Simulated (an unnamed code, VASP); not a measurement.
**One calculation of YNbN2, two programs**

```
Y Nb N
1.0
     3.28322    0.00000    0.00000
     0.00000    3.28322    0.00000
     0.00000    0.00000    4.62843
Y Nb N
1 1 2
Cartesian
  1.6416 1.6416 2.3142
  0.0000 0.0000 0.0000
  0.0000 0.0000 2.3142
  1.6416 1.6416 0.0000
```

Change from the starting cell: species swapped into the SrCaS2 type (P4/mmm, No. 123).

Alike in both runs: functional PBE; k mesh 6 × 6 × 4; occupations gaussian, width 0.1 eV; no spin polarisation.

The unnamed code relaxed the structure, and its values are those at the end. VASP's run is a single point on that final structure, the one shown.

|  | VASP | unnamed code |
| --- | --- | --- |
| version | VASP 6.6.1 | unnamed code |
| potentials or method | VASP PAW PBE potentials, release 64 (Y_sv, Nb_sv, N) | scalar-relativistic, plane waves, PAW |
| plane-wave cutoff (eV) | 520 | 420 |
| valence electrons in the cell | 34 | 34 |

|  | VASP | unnamed code | unnamed code less VASP |
| --- | --- | --- | --- |
| gap on the k mesh at the Fermi level (eV) | none | none | - |
| pressure (GPa) | -0.4 | 0.0 | +0.36 |

A gap of «none» marks a metal or a gap that the smearing closes. With one functional, cell and mesh, what is left measures potentials, basis and numerics.

Run times:

|  | unnamed code | VASP |
| --- | --- | --- |
| wall time | 32 s | not given |
| run on | 1 thread | 1 core |
| processor | Intel Xeon at 2.5 GHz (Skylake/Cascade Lake) | virtual AMD Turin |
| launch command | `dft run input.yaml --threads 1 --pin off --max-ram 2560MiB --backend cpu --events-out ev --progress --plain --runs-dir out` | `mpirun -np 1 vasp_std > vasp.out` |

Each time is that of a single run on a host shared with other jobs, which can slow it. The unnamed code's time covers its whole relaxation, of 7 steps. The unnamed code was a development build. These times show the scale of the cost.
